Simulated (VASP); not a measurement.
Wanted: the native input for a VASP 6.6.1 run.

- Task: relaxation of cell and atoms
- Functional: PBE
- Potentials or basis: VASP PAW PBE potentials, release 64 (Ba_sv, Ho_3, Te), 4f in core
- Cutoff: 500 eV
- k mesh: 4 × 4 × 2
- Occupations: gaussian, width 0.2 eV
- Spin: no spin polarisation
- Dipole correction: no
- Further INCAR settings: ALGO = Normal; EDIFF = 1e-07; IBRION = 2; EDIFFG = -0.08; NSW = 36; ISIF = 3

The structure of Ba2Ho3Te lies in POSCAR:

```
Ba2Ho3Te
1.0
    5.2494830600      0.0000000000      0.0000000000
   -2.6247415300      4.5461856800      0.0000000000
    0.0000000000      0.0000000000      8.4193898700
Ba Ho Te
2 3 1
Direct
    0.6666666700      0.3333333300      0.7428062000
    0.3333333300      0.6666666700      0.2571938000
    0.6666666700      0.3333333300      0.3540048300
    0.3333333300      0.6666666700      0.6459951700
    0.0000000000      0.0000000000      0.5000000000
    0.0000000000      0.0000000000      0.0000000000
```

The cell was generated, and may not be a known phase.

These files were run (other wordings do the same):

INCAR

```
PREC     = Accurate       # precision mode
ENCUT    = 500            # plane-wave cutoff, eV
EDIFF    = 1E-7           # SCF threshold, eV
ISMEAR   = 0              # smearing method
SIGMA    = 0.2            # smearing width, eV
LREAL    = False          # projectors in reciprocal space
LASPH    = True           # aspherical terms in the spheres
NELM     = 200            # most SCF steps
ALGO     = Normal         # electronic algorithm
ISIF     = 3              # what is computed and relaxed
LWAVE    = False          # write WAVECAR
LCHARG   = False          # write CHGCAR
GGA      = PE             # functional
IBRION   = 2              # ionic algorithm
NSW      = 36             # ionic steps
EDIFFG   = -0.08          # ionic threshold
GGA_COMPAT= False        
NELMIN   = 4            
LMAXMIX  = 6              # l up to which the mixer works
```

KPOINTS

```
Automatic mesh
0
Gamma
  4 4 2
```

Potentials or basis: VASP PAW PBE potentials, release 64 (Ba_sv, Ho_3, Te), 4f in core.

Launch:

```sh
$ cat potpaw_PBE.64/Ba_sv/POTCAR potpaw_PBE.64/Ho_3/POTCAR potpaw_PBE.64/Te/POTCAR > POTCAR
$ mpirun -np 1 vasp_std > vasp.out
```

It gave:

```json
{"Relaxed volume": "43.62 Å³/atom", "Relaxed cell": "a = 5.547 Å, b = 5.547 Å, c = 9.821 Å, α = 90.00°, β = 90.00°, γ = 120.00°", "Space group after relaxing (to 0.1 Å)": "P-3m1 (No. 164)", "Energy gained by relaxing": "581.3 meV/atom", "Ionic steps": "23", "Pressure after relaxing": "0.1 GPa", "Largest force after relaxing": "0.072 eV/Å", "Band gap on the k mesh": "zero (an odd number of electrons rules out a gap without spin polarisation)"}
```

Caveat: the k points lie up to 0.33 Å⁻¹ apart in the final cell, too coarse for converged energies and pressures of a metal; the volume moved by over 15 % at a fixed basis, so the end points are rough; spin-orbit coupling is left out, which moves the levels of the heavy elements; the 4f electrons are frozen in the core, so they carry no moment and show no levels; the relaxation stopped at a loose force limit of 0.08 eV/Å, so its end isn't a converged minimum.

Wall time 22 min on 1 thread of Intel(R) Xeon(R) Platinum 8488C (Sapphire Rapids) (shared host), peak memory 0.36 GiB.
